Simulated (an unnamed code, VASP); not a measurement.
One calculation of C, two programs

POSCAR

```
C
1.0
    0.0000000000      1.8246452496      1.7356381642
    1.8246452496      0.0000000000      1.7356381642
    1.8246452496      1.8246452496      0.0000000000
C
2
Direct
    0.5000000000      0.5000000000      0.5000000000
    0.7500000000      0.7500000000      0.7500000000
```

The input INCAR.step1:

```
ALGO = Normal ; EDIFF = 1E-5
ENCUT = 1430 ; GGA = PE
GGA_COMPAT = F ; ISMEAR = 0
LASPH = T ; LCHARG = F
LREAL = F ; LWAVE = T
NBANDS = 11 ; NELM = 120
PREC = Accurate ; SIGMA = 0.05
```

INCAR.step2

```
ALGO = Normal ; EDIFF = 1E-6
ENCUT = 1430 ; GGA_COMPAT = F
ISIF = 2 ; ISMEAR = 0
ISTART = 1 ; LASPH = T
LCHARG = T ; LELF = T
LMIXTAU = T ; LREAL = F
LVHAR = T ; LWAVE = F
METAGGA = R2SCAN ; NBANDS = 11
NELM = 120 ; PREC = Accurate
SIGMA = 0.05
```

File KPOINTS:

```
k-points
0
Gamma
  12 12 12
```

Input for the unnamed code:

```yaml
crystal:
  lattice:
    - [0.0, 1.8246452496, 1.7356381642]
    - [1.8246452496, 0.0, 1.7356381642]
    - [1.8246452496, 1.8246452496, 0.0]
  atoms:
    - { symbol: C, position: [0.5, 0.5, 0.5] }
    - { symbol: C, position: [0.75, 0.75, 0.75] }
basis:
  ecutwfc: 500
kpoints:
  mp_grid: { grid: [12, 12, 12] }
hamiltonian:
  xc: r2scan
scf:
  occupations: { method: gaussian, width: 0.05 }
output:
  forces: true
  stress: true
  eigenvalues: true
```

Change from the starting cell: strain +0.025 along x and y, -0.025 along z, atoms carried along.

Alike in both runs: task single point; functional r2SCAN; k mesh 12 × 12 × 12; occupations gaussian, width 0.05 eV; no spin polarisation.

```csv
,VASP,unnamed code
version,VASP 6.6.1,unnamed code
potentials or method,"VASP PAW PBE potentials, release 64 (C_h)","scalar-relativistic, plane waves, PAW"
plane-wave cutoff (eV),1430,500
valence electrons in the cell,8,8
```

VASP gave:

- gap on the k mesh at the Fermi level (eV): 3.04
- least direct gap on the mesh (eV): 4.92
- pressure (GPa): -10.9
- traceless stress, the component that is largest in VASP (GPa): 30.56

**Question.** Which values does the unnamed code return?

**Answer.** gap on the k mesh at the Fermi level (eV): 3.04; least direct gap on the mesh (eV): 4.92; pressure (GPa): -10.3; traceless stress, the component that is largest in VASP (GPa): 30.49.

VASP's potentials were made for PBE, not for r2SCAN. The functional is the same, so the differences come from potentials, cutoffs and numerics.

How long it took:

|  | unnamed code | VASP |
| --- | --- | --- |
| wall time | 1.7 s | not given |
| run on | 2 threads | 1 core |
| processor | virtual AMD Turin (Zen 5) | AMD EPYC 7R43 (Zen 3) |
| launch command | `dft run input.yaml --threads 2 --pin off --max-ram 5120MiB --backend cpu --events-out ev --progress --plain --runs-dir out` | `mpirun -np 1 vasp_std > vasp.out` |

Each run was timed once on a shared host, so it is rough. A time includes anything else that the run computed. The unnamed code was a development build. These times show the scale of the cost.
